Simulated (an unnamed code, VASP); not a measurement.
**Ir in VASP and in the unnamed code**

Contents of POSCAR:

```
Ir
1.0
   -1.5555326952      1.5555326952      1.5555326952
    1.5555326952     -1.5555326952      1.5555326952
    1.5555326952      1.5555326952     -1.5555326952
Ir
1
Direct
    0.0000000000      0.0000000000      0.0000000000
```

INCAR.step1

```
  PREC = Accurate
  ENCUT = 520
  EDIFF = 1E-5
  ISMEAR = 0
  SIGMA = 0.05
  LREAL = F
  LASPH = T
  NELM = 60
  ALGO = Normal
  ISIF = 2
  LWAVE = T
  GGA = PE
  NBANDS = 10
```

Contents of INCAR.step2:

```
  PREC = Accurate
  ENCUT = 520
  EDIFF = 1E-6
  ISMEAR = 0
  SIGMA = 0.05
  LREAL = F
  LASPH = T
  NELM = 60
  ALGO = Normal
  ISIF = 2
  LWAVE = F
  LCHARG = T
  GGA = PE
  LHFCALC = T
  HFSCREEN = 0.2079
  PRECFOCK = Normal
  LELF = T
  LVHAR = T
  ISTART = 1
  NBANDS = 10
```

Contents of KPOINTS:

```
Automatic mesh
0
Gamma
  10 10 10
```

Input for the unnamed code:

```yaml
crystal:
  lattice:
    - [-1.5555326952, 1.5555326952, 1.5555326952]
    - [1.5555326952, -1.5555326952, 1.5555326952]
    - [1.5555326952, 1.5555326952, -1.5555326952]
  atoms:
    - { symbol: Ir, position: [0.0, 0.0, 0.0] }
basis:
  ecutwfc: 420
  ecutrho_ratio: 4
kpoints:
  mp_grid: { grid: [10, 10, 10] }
hamiltonian:
  xc: hse06
scf:
  occupations: { method: gaussian, width: 0.05 }
output:
  forces: true
  stress: true
  eigenvalues: true
```

Alike in both runs: task single point; functional HSE06; k mesh 10 × 10 × 10; occupations gaussian, width 0.05 eV; no spin polarisation.

|  | VASP | unnamed code |
| --- | --- | --- |
| version | VASP 6.6.1 | unnamed code |
| potentials or method | VASP PAW PBE potentials, release 64 (Ir) | scalar-relativistic, plane waves, PAW |
| plane-wave cutoff (eV) | 520 | 420 |
| valence electrons in the cell | 9 | 17 |

The unnamed code gave:

| Property | Result |
| --- | --- |
| gap on the k mesh at the Fermi level (eV) | none |
| pressure (GPa) | -12.2 |

Task: Which values does VASP return?

Result: gap on the k mesh at the Fermi level (eV): none; pressure (GPa): -10.2.

A gap of «none» marks a metal or a gap that the smearing closes. VASP's potentials hold 9 valence electrons a cell and the unnamed code's 17, so a difference there can come from the potentials and not from the codes. The unnamed code's warnings: filled band counts differ across k points, stress exchange threshold loose, stress scf threshold loose.

Spin-orbit coupling is off throughout.
